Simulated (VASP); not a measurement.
# CuC64 (a cell with a defect) in VASP: single point with PBEsol

Aim: the single point of CuC64 (a cell with a defect) with PBEsol.

All numbers are computed with VASP 6.6.1; they aren't measurements. Logs are shortened: lines on timing, memory, paths and dates and some standing lists are left out, and cuts for length are marked.

**1. The cell of the first run**

The cell holds a defect, 65 atoms: a = 7.108 Å, b = 7.108 Å, c = 7.108 Å, α = 90.00°, β = 90.00°, γ = 90.00°.

**2. Single point, PBEsol**

The input, INCAR:

```
  ALGO = Normal
  EDIFF = 1E-6
  ENCUT = 520
  GGA = PS
  GGA_COMPAT = F
  ISIF = 2
  ISMEAR = -1
  LASPH = T
  LCHARG = T
  LELF = T
  LREAL = Auto
  LVHAR = T
  LWAVE = F
  NBANDS = 172
  NELECT = 266.0
  NELM = 120
  PREC = Accurate
  SIGMA = 0.05
```

The input, KPOINTS:

```
k-points
0
Gamma
  1 1 1
```

The input, POSCAR:

```
CuC64
1.0
    7.1076060000      0.0000000000      0.0000000000
    0.0000000000      7.1076060000      0.0000000000
    0.0000000000      0.0000000000      7.1076060000
C Cu
64 1
Direct
    0.0007300000      0.0009800000      0.0014200000
    0.9989600000      0.9970900000      0.5011500000
    0.9970900000      0.5006200000      0.9998400000
    0.9907300000      0.5069600000      0.5062900000
    0.5003900000      0.9994200000      0.9976500000
    0.5053000000      0.9913000000      0.5072200000
    0.5071700000      0.5058100000      0.9911800000
    0.4979500000      0.4982800000      0.4985800000
    0.1263900000      0.1266800000      0.1271700000
    0.1188000000      0.1174700000      0.6345900000
    0.1177800000      0.6338600000      0.1194800000
    0.1240200000      0.6275800000      0.6259200000
    0.6334100000      0.1193500000      0.1184400000
    0.6252000000      0.1242900000      0.6280300000
    0.6275800000      0.6256800000      0.1245800000
    0.6236700000      0.6239400000      0.6243000000
    0.2468100000      0.2547100000      0.9922200000
    0.2239400000      0.2568100000      0.5341000000
    0.2492100000      0.7534700000      0.9954500000
    0.2497600000      0.7505600000      0.4994100000
    0.7515000000      0.2495500000      0.9985400000
    0.7518700000      0.2480300000      0.5050600000
    0.7509400000      0.7505800000      0.9998500000
    0.7495900000      0.7481100000      0.4999900000
    0.3680800000      0.4004000000      0.0918500000
    0.3698700000      0.3778900000      0.6335700000
    0.3766200000      0.8727600000      0.1206500000
    0.3751100000      0.8731900000      0.6271600000
    0.8741100000      0.3748900000      0.1263400000
    0.8711500000      0.3754600000      0.6303000000
    0.8765700000      0.8750500000      0.1257400000
    0.8740600000      0.8737300000      0.6258800000
    0.2543600000      0.9919500000      0.2473500000
    0.2492400000      0.9978500000      0.7522400000
    0.2583700000      0.5339800000      0.2236600000
    0.2478000000      0.5046600000      0.7527000000
    0.7529400000      0.9951900000      0.2498900000
    0.7502200000      0.9994900000      0.7514800000
    0.7504100000      0.4992300000      0.2504400000
    0.7478700000      0.4995900000      0.7502700000
    0.3996700000      0.0923000000      0.3680000000
    0.3746300000      0.1257100000      0.8746800000
    0.3779600000      0.6333400000      0.3703900000
    0.3752900000      0.6298300000      0.8718400000
    0.8720700000      0.1200300000      0.3773300000
    0.8747400000      0.1252900000      0.8773100000
    0.8729800000      0.6268400000      0.3757900000
    0.8736400000      0.6253700000      0.8748100000
    0.9913000000      0.2466900000      0.2553900000
    0.9948100000      0.2493500000      0.7539100000
    0.9978600000      0.7516700000      0.2499400000
    0.9992700000      0.7510300000      0.7509400000
    0.5322900000      0.2251700000      0.2574600000
    0.4989000000      0.2500100000      0.7510300000
    0.5046300000      0.7525700000      0.2484100000
    0.4993700000      0.7499300000      0.7483800000
    0.0905400000      0.3663100000      0.4022600000
    0.1200300000      0.3768400000      0.8730600000
    0.1254600000      0.8742600000      0.3753200000
    0.1250600000      0.8767800000      0.8754700000
    0.6326700000      0.3703200000      0.3783400000
    0.6268100000      0.3754100000      0.8734700000
    0.6294800000      0.8717300000      0.3758400000
    0.6251800000      0.8744300000      0.8742000000
    0.3108200000      0.3137100000      0.3130900000
```

Potentials or basis: VASP PAW PBE potentials, release 64 (C, Cu).

The run is started by

```console
> cat potpaw_PBE.64/C/POTCAR potpaw_PBE.64/Cu/POTCAR > POTCAR
> mpirun -np 1 vasp_gam > vasp.out
```

OUTCAR:

```text
EDIFF = 1E-6
   ENCUT = 520
   GGA = PS
   ISIF = 2
   ISMEAR = -1
   LASPH = T
   LREAL = Auto
   NELECT = 266.0
   NELM = 120
   PREC = Accurate

 ion  position               nearest neighbor table
   1  0.001  0.001  0.001-  31 1.54  46 1.54  60 1.54   9 1.55
   2  0.999  0.997  0.501-  32 1.53  45 1.53  10 1.54  59 1.54
   3  0.997  0.501  1.000-  48 1.53  58 1.53  11 1.53  29 1.54
   4  0.991  0.507  0.506-  57 1.43  47 1.51  12 1.53  30 1.54
   5  0.500  0.999  0.998-  64 1.53  27 1.53  13 1.54  42 1.54
   6  0.505  0.991  0.507-  41 1.43  28 1.51  14 1.54  63 1.54
   7  0.507  0.506  0.991-  25 1.43  62 1.51  15 1.54  44 1.54
   8  0.498  0.498  0.499-  16 1.55  61 1.57  43 1.57  26 1.58  65 2.29
   9  0.126  0.127  0.127-   1 1.55  33 1.57  49 1.57  17 1.58  65 2.29
  10  0.119  0.117  0.635-  18 1.43  34 1.51   2 1.54  50 1.54
  11  0.118  0.634  0.119-  35 1.43  51 1.51   3 1.53  19 1.54
  12  0.124  0.628  0.626-  52 1.53  36 1.53   4 1.53  20 1.54
  13  0.633  0.119  0.118-  53 1.43  21 1.51   5 1.54  37 1.54
  14  0.625  0.124  0.628-  38 1.53  22 1.53   6 1.54  54 1.54
  15  0.628  0.626  0.125-  23 1.53  55 1.53   7 1.54  39 1.54
  16  0.624  0.624  0.624-  56 1.54  24 1.54  40 1.54   8 1.55
  17  0.247  0.255  0.992-  58 1.51  25 1.52  42 1.54   9 1.58  65 2.36
[... 32 lines left out ...]
  50  0.995  0.249  0.754-  46 1.51  58 1.53  30 1.53  10 1.54
  51  0.998  0.752  0.250-  11 1.51  31 1.51  47 1.54  59 1.54
  52  0.999  0.751  0.751-  32 1.53  12 1.53  48 1.54  60 1.54
  53  0.532  0.225  0.257-  13 1.43  61 1.52  41 1.55  65 1.74
  54  0.499  0.250  0.751-  42 1.53  26 1.54  14 1.54  62 1.54
  55  0.505  0.753  0.248-  43 1.51  63 1.52  15 1.53  27 1.54
  56  0.499  0.750  0.748-  44 1.51  28 1.51  16 1.54  64 1.54
  57  0.091  0.366  0.402-   4 1.43  49 1.52  18 1.54  65 1.73
  58  0.120  0.377  0.873-  17 1.51  50 1.53   3 1.53  36 1.54
  59  0.125  0.874  0.375-  20 1.53  33 1.54   2 1.54  51 1.54
  60  0.125  0.877  0.875-  19 1.51  34 1.51   1 1.54  52 1.54
  61  0.633  0.370  0.378-  22 1.51  53 1.52  39 1.54   8 1.57  65 2.37
  62  0.627  0.375  0.873-   7 1.51  40 1.51  21 1.54  54 1.54
  63  0.629  0.872  0.376-  24 1.51  55 1.52  37 1.53   6 1.54
  64  0.625  0.874  0.874-  38 1.53   5 1.53  23 1.54  56 1.54
  65  0.311  0.314  0.313-  57 1.73  35 1.73  18 1.74  25 1.74  41 1.74  53 1.74   8 2.29   9 2.29
                            49 2.36  43 2.36  26 2.36  17 2.36  33 2.37  61 2.37

  LATTYP: Found a simple cubic cell.
 ALAT       =     7.1076060000

  Lattice vectors:

 A1 = (   7.1076060000,   0.0000000000,   0.0000000000)
 A2 = (   0.0000000000,   7.1076060000,   0.0000000000)
 A3 = (   0.0000000000,   0.0000000000,   7.1076060000)

Analysis of symmetry for initial positions (statically):
=====================================================================
 Subroutine PRICEL returns:
 Original cell was already a primitive cell.

 Routine SETGRP: Setting up the symmetry group for a
 simple cubic supercell.

 Subroutine GETGRP returns: Found  1 space group operations
 (whereof  1 operations were pure point group operations)
 out of a pool of 48 trial point group operations.

The static configuration has the point symmetry C_1 .

Analysis of symmetry for dynamics (positions and initial velocities):
=====================================================================
 Subroutine PRICEL returns:
 Original cell was already a primitive cell.

 Routine SETGRP: Setting up the symmetry group for a
 simple cubic supercell.

 Subroutine GETGRP returns: Found  1 space group operations
 (whereof  1 operations were pure point group operations)
 out of a pool of 48 trial point group operations.

The dynamic configuration has the point symmetry C_1 .

 Subroutine INISYM returns: Found  1 space group operations
 (whereof  1 operations are pure point group operations),
 and found     1 'primitive' translations

----------------------------------------------------------------------------------------

                                     Primitive cell
[... 148 lines left out ...]
 KPOINTS: k-points

Automatic generation of k-mesh.
 Grid dimensions read from file:
 generate k-points for:    1    1    1

 Generating k-lattice:

  Cartesian coordinates                     Fractional coordinates (reciprocal lattice)
     0.140694349  0.000000000  0.000000000     1.000000000  0.000000000  0.000000000
     0.000000000  0.140694349  0.000000000     0.000000000  1.000000000  0.000000000
     0.000000000  0.000000000  0.140694349     0.000000000  0.000000000  1.000000000

  Length of vectors
     0.140694349  0.140694349  0.140694349

  Shift w.r.t. Gamma in fractional coordinates (k-lattice)
     0.000000000  0.000000000  0.000000000

 Subroutine IBZKPT returns following result:
 ===========================================

 Found      1 irreducible k-points:

 Following reciprocal coordinates:
            Coordinates               Weight
  0.000000  0.000000  0.000000      1.000000
   k-points           NKPTS =      1   k-points in BZ     NKDIM =      1   number of bands    NBANDS=    172
   number of dos      NEDOS =    301   number of ions     NIONS =     65
   total plane-waves  NPLWV = 157464
   dimension x,y,z NGX =    54 NGY =   54 NGZ =   54
   dimension x,y,z NGXF=   108 NGYF=  108 NGZF=  108
   ions per type =              64   1
   NGX,Y,Z   is equivalent  to a cutoff of  12.63, 12.63, 12.63 a.u.
   NGXF,Y,Z  is equivalent  to a cutoff of  25.26, 25.26, 25.26 a.u.
 SYSTEM =  unknown system
   PREC   = accura    normal or accurate (medium, high low for compatibility)
   ISTART =      0    job   : 0-new  1-cont  2-samecut
   ICHARG =      2    charge: 1-file 2-atom 10-const
   ISPIN  =      1    spin polarized calculation?
   LNONCOLLINEAR =      F non collinear calculations
   LSORBIT =      F    spin-orbit coupling
   LASPH  =      T    aspherical Exc in radial PAW
   ENCUT  =  520.0 eV  38.22 Ry    6.18 a.u.  13.22 13.22 13.22*2*pi/ulx,y,z
   NELM   =    120;   NELMIN=  2; NELMDL= -5     # of ELM steps
   EDIFF  = 0.1E-05   stopping-criterion for ELM
   LREAL  =      T    real-space projection
   EDIFFG = 0.1E-04   stopping-criterion for IOM
   NSW    =      0    number of steps for IOM
   IBRION =     -1    ionic relax: 0-MD 1-quasi-New 2-CG
   NFREE  =      0    steps in history (QN), initial steepest desc. (CG)
   ISIF   =      2    stress and relaxation
   ISYM   =      2    0-nonsym 1-usesym 2-fastsym
   POTIM  = 0.5000    time-step for ionic-motion
   TEBEG  =    0.0;   TEEND  =   0.0 temperature during run
   PSTRESS=    0.0 pullay stress
   NELECT =     266.0000    total number of electrons
   NUPDOWN=      -1.0000    fix difference up-down
   EMIN   =  10.00;   EMAX   =-10.00  energy-range for DOS
   EFERMI =   0.00;   METHOD = LEGACY
   ISMEAR =    -1;   SIGMA  =   0.05  broadening in eV -4-tet -1-fermi 0-gaus
   EFERMI_NEDOS =   21; number of points for ismear=-14 and -15
   IALGO  =     38    algorithm
   IMIX   =      4    mixing-type and parameters
     AMIX     =   0.40;   BMIX     =  1.00
     AMIX_MAG =   1.60;   BMIX_MAG =  1.00
  volume/ion in A,a.u.               =       5.52        37.28
  Fermi-wavevector in a.u.,A,eV,Ry     =   1.481308  2.799266 29.854901  2.194273
  Thomas-Fermi vector in A             =   2.595234
   LORBIT       =      0    0 simple, 1 ext, 2 COOP (PROOUT), +10 PAW based schemes
   GGA     = PS    functional components
   LHFCALC =     F    Hartree Fock is set to
   AEXX    =    0.0000 exact exchange contribution
   IVDW    =     0    specifies the selected vdW correction
   LEPSILON=     F    determine dielectric tensor
   LRPA    =     F    only Hartree local field effects (RPA)
 non-spin polarized calculation
  energy-cutoff  :      520.00
  volume of cell :      359.06
 maximum number of plane-waves:      4886
 NGX is ok and might be reduce to    54

 number of electron     266.0000001 magnetization

 Free energy of the ion-electron system (eV)
  ---------------------------------------------------
  ext. energy  EPLUGINS =         0.00000000
  ---------------------------------------------------
  free energy    TOTEN  =      -609.89653673 eV

  energy without entropy =     -609.89653673  energy(sigma->0) =     -609.89653673

 E-fermi :  11.7590     XC(G=0): -13.6027

 val. band max:       10.5675604351   @ k =   0.0000   0.0000   0.0000
 cond. band min:      12.9489273733   @ k =   0.0000   0.0000   0.0000
 fundamental gap:      2.3813669382
 Fermi energy:        11.7589575839

 k-point     1 :       0.0000    0.0000    0.0000
  band No.  band energies     occupation
      1     -11.5979      2.00000
      2      -9.5171      2.00000
      3      -9.5067      2.00000
      4      -9.2195      2.00000
      5      -9.2124      2.00000
      6      -9.1968      2.00000
[... 137 lines left out ...]
    144      15.0163      0.00000
    145      15.2427      0.00000
 [bands above 145 left out]

------------------------ aborting loop because EDIFF is reached ----------------------------------------

  FORCE on cell =-STRESS in cart. coord.  units (eV):
  Direction    XX          YY          ZZ          XY          YZ          ZX
  --------------------------------------------------------------------------------------
  -------------------------------------------------------------------------------------
  Total       38.3180375     38.2916419     38.5534046     -9.2534506    -10.3732178    -10.5762511
  in kB      170.9794061    170.8616263    172.0296409    -41.2899406    -46.2864680    -47.1924257
  external PRESSURE =     171.2902244 kB  Pullay stress =       0.0000000 kB

 VOLUME and BASIS-vectors are now :
 -----------------------------------------------------------------------------
  energy-cutoff  :      520.00
  volume of cell :      359.06
      direct lattice vectors                 reciprocal lattice vectors
     7.107606000  0.000000000  0.000000000     0.140694349  0.000000000  0.000000000
     0.000000000  7.107606000  0.000000000     0.000000000  0.140694349  0.000000000
     0.000000000  0.000000000  7.107606000     0.000000000  0.000000000  0.140694349

 POSITION                                       TOTAL-FORCE (eV/Angst)
 -----------------------------------------------------------------------------------
      0.00519      0.00697      0.01009         0.084450      0.084145      0.077940
      7.10021      7.08692      3.56198         0.068077      0.105779      0.104568
      7.08692      3.55821      7.10647         0.112389      0.098678      0.072427
      7.04172      3.60327      3.59851         0.081398      0.139159      0.044478
      3.55657      7.10348      7.09090         0.102002      0.077575      0.119682
      3.59147      7.04577      3.60512         0.039386      0.090107      0.140852
[... 57 lines left out ...]
      4.44353      6.21510      6.21347        -0.094189     -0.076197     -0.124894
      2.20919      2.22973      2.22532         0.029318     -0.026922     -0.003181
 -----------------------------------------------------------------------------------
    total drift:                               -0.007443      0.018612      0.015843

  FREE ENERGIE OF THE ION-ELECTRON SYSTEM (eV)
  ---------------------------------------------------
  free  energy   TOTEN  =      -609.8965367262 eV

  energy  without entropy=     -609.8965367259  energy(sigma->0) =     -609.89653673
```

It took 2.5 min on 1 thread of Intel Xeon (Emerald Rapids), shared host; peak memory 0.38 GiB.

Results:

```yaml
Free_energy: -609.8965 eV
Largest_force: 0.271 eV/Å
```

Forces on the atoms (eV/Å):
```
C    0.084  0.084  0.078
C    0.068  0.106  0.105
C    0.112  0.099  0.072
C    0.081  0.139  0.044
C    0.102  0.078  0.120
C    0.039  0.090  0.141
C    0.144  0.030  0.091
C   -0.032 -0.032 -0.033
C    0.027  0.029  0.020
C   -0.021 -0.134 -0.090
C   -0.136 -0.078 -0.033
C   -0.098 -0.109 -0.076
C   -0.092 -0.018 -0.143
C   -0.076 -0.104 -0.112
C   -0.117 -0.071 -0.098
C   -0.091 -0.097 -0.091
C   -0.009  0.121 -0.051
C   -0.243 -0.005 -0.020
C    0.064  0.026  0.093
C    0.071  0.048  0.060
C    0.109  0.072  0.091
C   -0.016  0.110  0.043
C    0.132  0.076  0.092
C    0.059  0.090  0.123
C   -0.012  0.258  0.022
C   -0.124  0.008  0.061
C   -0.106  0.012 -0.039
C   -0.087 -0.100 -0.101
C   -0.043 -0.076 -0.059
C   -0.026 -0.064 -0.096
C   -0.087 -0.055 -0.128
C   -0.071 -0.131 -0.092
C    0.105 -0.059 -0.013
C    0.080  0.086  0.110
C   -0.031 -0.041 -0.243
C    0.105  0.041 -0.003
C    0.027  0.081  0.063
C    0.076  0.098  0.133
C    0.043  0.052  0.073
C    0.082  0.129  0.064
C    0.263  0.036 -0.007
C   -0.068 -0.060 -0.047
C    0.026  0.072 -0.128
C   -0.064 -0.094 -0.025
C    0.015 -0.034 -0.120
C   -0.062 -0.134 -0.075
C   -0.106 -0.099 -0.081
C   -0.127 -0.086 -0.079
C   -0.067 -0.020  0.121
C    0.092  0.063  0.029
C    0.091  0.113  0.082
C    0.092  0.135  0.081
C   -0.026 -0.269 -0.011
C    0.061  0.074  0.054
C    0.038 -0.015  0.114
C    0.129  0.063  0.087
C    0.029  0.029  0.226
C   -0.033 -0.103  0.023
C   -0.052 -0.040 -0.084
C   -0.134 -0.085 -0.058
C    0.068 -0.114  0.012
C   -0.097 -0.083 -0.099
C   -0.095 -0.029 -0.063
C   -0.094 -0.076 -0.125
Cu   0.029 -0.027 -0.003
```

Caveat: the k points lie up to 0.88 Å⁻¹ apart, too coarse for converged energies, forces and pressures; the cell carries a net charge on a neutralising background, which shifts energy and pressure; the cell is charged against a uniform background, so pressure and absolute levels hang on convention; the PAW data sets were made with another functional, which shifts forces and pressure a little.
